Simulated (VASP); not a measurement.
# TmInO2 (P-3m1) in VASP: single point with PBE

Aim: the single point of TmInO2 with PBE.

Everything below comes from runs of VASP 6.6.1. Logs are shortened: lines on timing, memory, paths and dates and some standing lists are left out, and cuts for length are marked.

## Step 1: The cell of the first run

The structure is trigonal, space group P-3m1 (No. 164). Conventional cell: a = 3.381 Å, b = 3.381 Å, c = 6.707 Å, α = 90.00°, β = 90.00°, γ = 120.00°. Within 3.0 Å of Tm (site symmetry -3m) lie 6 O at 2.25 Å. In (site symmetry -3m) has 6 O at 2.96 Å and 2 Tm at 3.35 Å and 6 In at 3.38 Å within 3.9 Å. O (site symmetry 3m) has 3 Tm at 2.25 Å and 3 In at 2.96 Å and 3 O at 2.98 Å within 3.0 Å.

The cell was generated, and may not be a known phase.

## Step 2: Single point, PBE

INCAR reads:

```
PREC = Accurate
ENCUT = 600
EDIFF = 1E-6
ISMEAR = 0
SIGMA = 0.15
LREAL = False
LASPH = True
NELM = 200
ALGO = Normal
ISIF = 2
LWAVE = False
LCHARG = True
GGA = PE
LELF = True
LVHAR = True
NBANDS = 32
GGA_COMPAT = False
LMAXMIX = 6
```

KPOINTS reads:

```
Automatic mesh
0
Gamma
  4 4 3
```

POSCAR reads:

```
TmInO2
1.0
    3.3813644679      0.0000000025      0.0000000000
   -1.6906822361      2.9283475274      0.0000000000
    0.0000000000      0.0000000000      6.7074207685
Tm In O
1 1 2
Direct
    0.0000000000      0.0000000000      0.0000000000
    0.0000000000      0.0000000000      0.5000000000
    0.3333333333      0.6666666667      0.1679329681
    0.6666666667      0.3333333333      0.8320670319
```

Potentials or basis: VASP PAW PBE potentials, release 64 (Tm, In_d, O).

Command:

```bash
cat potpaw_PBE.64/Tm/POTCAR potpaw_PBE.64/In_d/POTCAR potpaw_PBE.64/O/POTCAR > POTCAR
mpirun -np 1 vasp_std > vasp.out
```

OUTCAR:

```text
PREC = Accurate
   ENCUT = 600
   EDIFF = 1E-6
   ISMEAR = 0
   LREAL = False
   LASPH = True
   NELM = 200
   ISIF = 2
   GGA = PE

 ion  position               nearest neighbor table
   1  0.000  0.000  0.000-   3 2.25   4 2.25   3 2.25   4 2.25   4 2.25   3 2.25   2 3.35   2 3.35

   2  0.000  0.000  0.500-   3 2.96   4 2.96   3 2.96   4 2.96   4 2.96   3 2.96   1 3.35   1 3.35

   3  0.333  0.667  0.168-   1 2.25   1 2.25   1 2.25   2 2.96   2 2.96   2 2.96
   4  0.667  0.333  0.832-   1 2.25   1 2.25   1 2.25   2 2.96   2 2.96   2 2.96

  LATTYP: Found a hexagonal cell.
 ALAT       =     3.3813644679
 C/A-ratio  =     1.9836432399

  Lattice vectors:

 A1 = (   3.3813644679,   0.0000000025,   0.0000000000)
 A2 = (  -1.6906822361,   2.9283475274,   0.0000000000)
 A3 = (   0.0000000000,   0.0000000000,   6.7074207685)

Analysis of symmetry for initial positions (statically):
=====================================================================
 Subroutine PRICEL returns:
 Original cell was already a primitive cell.

 Routine SETGRP: Setting up the symmetry group for a
 hexagonal supercell.

 Subroutine GETGRP returns: Found 12 space group operations
 (whereof 12 operations were pure point group operations)
 out of a pool of 24 trial point group operations.

The static configuration has the point symmetry D_3d.

Analysis of symmetry for dynamics (positions and initial velocities):
=====================================================================
 Subroutine PRICEL returns:
 Original cell was already a primitive cell.

 Routine SETGRP: Setting up the symmetry group for a
 hexagonal supercell.

 Subroutine GETGRP returns: Found 12 space group operations
 (whereof 12 operations were pure point group operations)
 out of a pool of 24 trial point group operations.

The dynamic configuration has the point symmetry D_3d.

 Subroutine INISYM returns: Found 12 space group operations
 (whereof 12 operations are pure point group operations),
 and found     1 'primitive' translations

----------------------------------------------------------------------------------------

                                     Primitive cell

  volume of cell :      66.4156

  direct lattice vectors                    reciprocal lattice vectors
     3.381364468  0.000000003  0.000000000     0.295738602  0.170744762  0.000000000
    -1.690682236  2.928347527  0.000000000    -0.000000000  0.341489523  0.000000000
     0.000000000  0.000000000  6.707420768     0.000000000  0.000000000  0.149088604

  length of vectors
     3.381364468  3.381364468  6.707420768     0.341489523  0.341489523  0.149088604

  position of ions in fractional coordinates (direct lattice)
     0.000000000  0.000000000  0.000000000
     0.000000000  0.000000000  0.500000000
     0.333333333  0.666666667  0.167932968
     0.666666667  0.333333333  0.832067032

  ion indices of the primitive-cell ions
   primitive index   ion index
                 1           1
                 2           2
                 3           3
                 4           4

----------------------------------------------------------------------------------------

 KPOINTS: Automatic mesh

Automatic generation of k-mesh.
 Grid dimensions read from file:
 generate k-points for:    4    4    3

 Generating k-lattice:

  Cartesian coordinates                     Fractional coordinates (reciprocal lattice)
     0.073934650  0.042686190  0.000000000     0.250000000  0.000000000  0.000000000
    -0.000000000  0.085372381  0.000000000     0.000000000  0.250000000  0.000000000
     0.000000000  0.000000000  0.049696201     0.000000000  0.000000000  0.333333333

  Length of vectors
     0.085372381  0.085372381  0.049696201

  Shift w.r.t. Gamma in fractional coordinates (k-lattice)
     0.000000000  0.000000000  0.000000000

 Subroutine IBZKPT returns following result:
 ===========================================

 Found      9 irreducible k-points:

 Following reciprocal coordinates:
            Coordinates               Weight
  0.000000  0.000000  0.000000      1.000000
  0.250000  0.000000  0.000000      6.000000
  0.500000  0.000000  0.000000      3.000000
  0.250000  0.250000  0.000000      6.000000
  0.000000  0.000000  0.333333      2.000000
  0.250000  0.000000  0.333333      6.000000
 -0.000000  0.250000  0.333333      6.000000
  0.500000  0.000000  0.333333      6.000000
  0.250000  0.250000  0.333333     12.000000
   k-points           NKPTS =      9   k-points in BZ     NKDIM =      9   number of bands    NBANDS=     32
   number of dos      NEDOS =    301   number of ions     NIONS =      4
   total plane-waves  NPLWV =  42336
   dimension x,y,z NGX =    28 NGY =   28 NGZ =   54
   dimension x,y,z NGXF=    56 NGYF=   56 NGZF=  108
   ions per type =               1   1   2
   NGX,Y,Z   is equivalent  to a cutoff of  13.77, 13.77, 13.38 a.u.
   NGXF,Y,Z  is equivalent  to a cutoff of  27.53, 27.53, 26.77 a.u.
 SYSTEM =  unknown system
   PREC   = accura    normal or accurate (medium, high low for compatibility)
   ISTART =      0    job   : 0-new  1-cont  2-samecut
   ICHARG =      2    charge: 1-file 2-atom 10-const
   ISPIN  =      1    spin polarized calculation?
   LNONCOLLINEAR =      F non collinear calculations
   LSORBIT =      F    spin-orbit coupling
   LASPH  =      T    aspherical Exc in radial PAW
   ENCUT  =  600.0 eV  44.10 Ry    6.64 a.u.   6.75  6.75 13.40*2*pi/ulx,y,z
   NELM   =    200;   NELMIN=  2; NELMDL= -5     # of ELM steps
   EDIFF  = 0.1E-05   stopping-criterion for ELM
   LREAL  =      F    real-space projection
   EDIFFG = 0.1E-04   stopping-criterion for IOM
   NSW    =      0    number of steps for IOM
   IBRION =     -1    ionic relax: 0-MD 1-quasi-New 2-CG
   NFREE  =      0    steps in history (QN), initial steepest desc. (CG)
   ISIF   =      2    stress and relaxation
   ISYM   =      2    0-nonsym 1-usesym 2-fastsym
   POTIM  = 0.5000    time-step for ionic-motion
   TEBEG  =    0.0;   TEEND  =   0.0 temperature during run
   PSTRESS=    0.0 pullay stress
   NELECT =      48.0000    total number of electrons
   NUPDOWN=      -1.0000    fix difference up-down
   EMIN   =  10.00;   EMAX   =-10.00  energy-range for DOS
   EFERMI =   0.00;   METHOD = LEGACY
   ISMEAR =     0;   SIGMA  =   0.15  broadening in eV -4-tet -1-fermi 0-gaus
   EFERMI_NEDOS =   21; number of points for ismear=-14 and -15
   IALGO  =     38    algorithm
   IMIX   =      4    mixing-type and parameters
     AMIX     =   0.40;   BMIX     =  1.00
     AMIX_MAG =   1.60;   BMIX_MAG =  1.00
  volume/ion in A,a.u.               =      16.60       112.05
  Fermi-wavevector in a.u.,A,eV,Ry     =   1.469147  2.776285 29.366710  2.158392
  Thomas-Fermi vector in A             =   2.584559
   LORBIT       =      0    0 simple, 1 ext, 2 COOP (PROOUT), +10 PAW based schemes
   GGA     = PE    functional components
   LHFCALC =     F    Hartree Fock is set to
   AEXX    =    0.0000 exact exchange contribution
   IVDW    =     0    specifies the selected vdW correction
   LEPSILON=     F    determine dielectric tensor
   LRPA    =     F    only Hartree local field effects (RPA)
 non-spin polarized calculation
 Gauss-broadening in eV      SIGMA  =   0.15
  energy-cutoff  :      600.00
  volume of cell :       66.42
 maximum number of plane-waves:      2234
 NGX is ok and might be reduce to    28

 number of electron      47.9999998 magnetization

 Free energy of the ion-electron system (eV)
  ---------------------------------------------------
  ext. energy  EPLUGINS =         0.00000000
  ---------------------------------------------------
  free energy    TOTEN  =       -24.00437881 eV

  energy without entropy =      -23.85206650  energy(sigma->0) =      -23.92822266

 E-fermi :   3.7344     XC(G=0): -10.6871

 val. band max:        3.7271776652   @ k =   0.5000   0.0000   0.0000
 cond. band min:       3.7381462394   @ k =   0.5000   0.0000   0.3333
 fundamental gap:      0.0109685742
 Fermi energy:         3.7344217401

 k-point     1 :       0.0000    0.0000    0.0000
  band No.  band energies     occupation
      1     -45.1907      2.00000
      2     -18.8495      2.00000
      3     -18.0537      2.00000
      4     -18.0537      2.00000
      5     -13.6065      2.00000
      6     -12.2742      2.00000
[... 24 lines left out ...]
     31      13.9282      0.00000
     32      13.9309      0.00000

 k-point     2 :       0.2500    0.0000    0.0000
  band No.  band energies     occupation
      1     -45.1646      2.00000
      2     -18.7771      2.00000
      3     -18.6047      2.00000
      4     -18.1501      2.00000
      5     -12.9826      2.00000
      6     -12.5535      2.00000
[... 24 lines left out ...]
     31      11.7834      0.00000
     32      11.7851      0.00000

 k-point     3 :       0.5000    0.0000    0.0000
  band No.  band energies     occupation
      1     -45.1383      2.00000
      2     -19.3004      2.00000
      3     -18.3852      2.00000
      4     -18.2442      2.00000
      5     -13.2833      2.00000
      6     -12.0465      2.00000
[... 24 lines left out ...]
     31      12.2069      0.00000
     32      12.6539      0.00000

 k-point     4 :       0.2500    0.2500    0.0000
  band No.  band energies     occupation
      1     -45.1383      2.00000
      2     -19.0609      2.00000
      3     -18.5792      2.00000
      4     -18.3723      2.00000
      5     -12.8353      2.00000
      6     -12.4339      2.00000
[... 24 lines left out ...]
     31      11.5584      0.00000
     32      13.7243      0.00000

 k-point     5 :       0.0000    0.0000    0.3333
  band No.  band energies     occupation
      1     -45.1907      2.00000
      2     -18.8525      2.00000
      3     -18.0537      2.00000
      4     -18.0537      2.00000
      5     -13.5861      2.00000
      6     -12.2950      2.00000
[... 24 lines left out ...]
     31      13.5663      0.00000
     32      13.8624      0.00000

 k-point     6 :       0.2500    0.0000    0.3333
  band No.  band energies     occupation
      1     -45.1646      2.00000
      2     -18.7779      2.00000
      3     -18.6063      2.00000
      4     -18.1502      2.00000
      5     -12.9721      2.00000
      6     -12.5574      2.00000
[... 24 lines left out ...]
     31      12.0052      0.00000
     32      12.7089      0.00000

 k-point     7 :      -0.0000    0.2500    0.3333
  band No.  band energies     occupation
      1     -45.1646      2.00000
      2     -18.7774      2.00000
      3     -18.6068      2.00000
      4     -18.1502      2.00000
      5     -12.9739      2.00000
      6     -12.5568      2.00000
[... 24 lines left out ...]
     31      12.0258      0.00000
     32      12.1862      0.00000

 k-point     8 :       0.5000    0.0000    0.3333
  band No.  band energies     occupation
      1     -45.1383      2.00000
      2     -19.3007      2.00000
      3     -18.3871      2.00000
      4     -18.2443      2.00000
      5     -13.2680      2.00000
      6     -12.0759      2.00000
[... 24 lines left out ...]
     31      12.4677      0.00000
     32      12.7432      0.00000

 k-point     9 :       0.2500    0.2500    0.3333
  band No.  band energies     occupation
      1     -45.1383      2.00000
      2     -19.0610      2.00000
      3     -18.5797      2.00000
      4     -18.3739      2.00000
      5     -12.8275      2.00000
      6     -12.4396      2.00000
[... 24 lines left out ...]
     31      12.5522      0.00000
     32      13.4320      0.00000

------------------------ aborting loop because EDIFF is reached ----------------------------------------

  FORCE on cell =-STRESS in cart. coord.  units (eV):
  Direction    XX          YY          ZZ          XY          YZ          ZX
  --------------------------------------------------------------------------------------
  -------------------------------------------------------------------------------------
  Total       -0.3320230     -0.3320230      0.2289977     -0.0000000      0.0000000      0.0000000
  in kB       -8.0095587     -8.0095587      5.5242267     -0.0000000      0.0000000      0.0000000
  external PRESSURE =      -3.4982969 kB  Pullay stress =       0.0000000 kB

 VOLUME and BASIS-vectors are now :
 -----------------------------------------------------------------------------
  energy-cutoff  :      600.00
  volume of cell :       66.42
      direct lattice vectors                 reciprocal lattice vectors
     3.381364468  0.000000003  0.000000000     0.295738602  0.170744762  0.000000000
    -1.690682236  2.928347527  0.000000000    -0.000000000  0.341489523  0.000000000
     0.000000000  0.000000000  6.707420768     0.000000000  0.000000000  0.149088604

 POSITION                                       TOTAL-FORCE (eV/Angst)
 -----------------------------------------------------------------------------------
      0.00000      0.00000      0.00000        -0.000000      0.000000      0.000000
      0.00000      0.00000      3.35371        -0.000000      0.000000      0.000000
     -0.00000      1.95223      1.12640         0.000000      0.000000      0.221080
      1.69068      0.97612      5.58102        -0.000000     -0.000000     -0.221080
 -----------------------------------------------------------------------------------
    total drift:                               -0.000000      0.000000      0.000000

  FREE ENERGIE OF THE ION-ELECTRON SYSTEM (eV)
  ---------------------------------------------------
  free  energy   TOTEN  =       -24.0043788140 eV

  energy  without entropy=      -23.8520665030  energy(sigma->0) =      -23.92822266
```

Wall time 3 min (1 thread of Intel Xeon 8481C, shared host); peak memory 0.22 GiB.

Results:

```
Free energy            : -24.0044 eV
Pressure               : -0.3 GPa
Largest force          : 0.221 eV/Å
Band gap on the k mesh : zero (bands 24 and 25 overlap by 0.35 eV)
```

Forces on the atoms (eV/Å):
```
Tm   0.000  0.000  0.000
In   0.000  0.000  0.000
O    0.000  0.000  0.221
O    0.000  0.000 -0.221
```

Stress tensor (GPa, compression positive):
```
-0.80  0.00  0.00
 0.00 -0.80  0.00
 0.00  0.00  0.55
```

Caveat: the k points lie up to 0.54 Å⁻¹ apart; spin-orbit coupling is left out, which moves the levels of the heavy elements; the run has no spin polarisation; semilocal functionals describe open f shells poorly, which spoils levels, moments and volumes.
